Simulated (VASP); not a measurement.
Write the native input for VASP 6.6.1 that does the following.

```yaml
Task: single point
Functional: PBE
Potentials_or_basis: VASP PAW PBE potentials, release 64 (Si, N)
Cutoff: 520 eV
k_mesh: 6 × 6 × 4
Occupations: gaussian, width 0.1 eV
Spin: no spin polarisation
Dipole_correction: no
Further_INCAR_settings: ALGO = Normal; EDIFF = 1e-07; NBANDS = 28
```

The structure of SiN lies in POSCAR:

```
SiN
1.0
   -0.0840594298      3.0137221936      0.6352284298
    0.9768983837      0.6968011829      4.2922665091
    7.4858897941     -0.1644929324      1.7708015543
Si N
4 4
Direct
    0.4104587485      0.1791226771     -0.0447783051
    0.4104607016      0.1791192536      0.4552218293
    0.0895409886      0.8208773427      0.2947771971
    0.0895399640      0.8208801042      0.7947775690
    0.0379595593     -0.0759924187      0.5189980405
    0.0379587149     -0.0759911643      0.0189975646
    0.4620411581      0.0759909213      0.2310034746
    0.4620401650      0.0759932842      0.7310026298
```

These files were run (other wordings do the same):

INCAR

```
SYSTEM = SiN
PREC = Accurate ; ENCUT = 520
EDIFF = 1E-7 ; ISMEAR = 0
SIGMA = 0.1 ; LREAL = .FALSE.
LASPH = .TRUE. ; NELM = 100
ALGO = Normal ; ISIF = 2
LWAVE = .FALSE. ; LCHARG = .FALSE.
GGA = PE ; NBANDS = 28
```

KPOINTS

```
Automatic mesh
0
G
  6 6 4
  0 0 0
```

Potentials or basis: VASP PAW PBE potentials, release 64 (Si, N).

Command:

```bash
$ cat potpaw_PBE.64/Si/POTCAR potpaw_PBE.64/N/POTCAR > POTCAR
$ mpirun -np 1 vasp_std > vasp.out
```

Results of the run:

| Item | Value |
| --- | --- |
| Pressure | -0.1 GPa |
| Largest force | 0.010 eV/Å |
| Band gap on the k mesh | 2.03 eV |

It took 3.2 min on 1 thread of Intel(R) Xeon(R) Platinum 8259CL CPU @ 2.50GHz (Skylake/Cascade Lake), with other jobs on the host, peak memory 0.29 GiB.
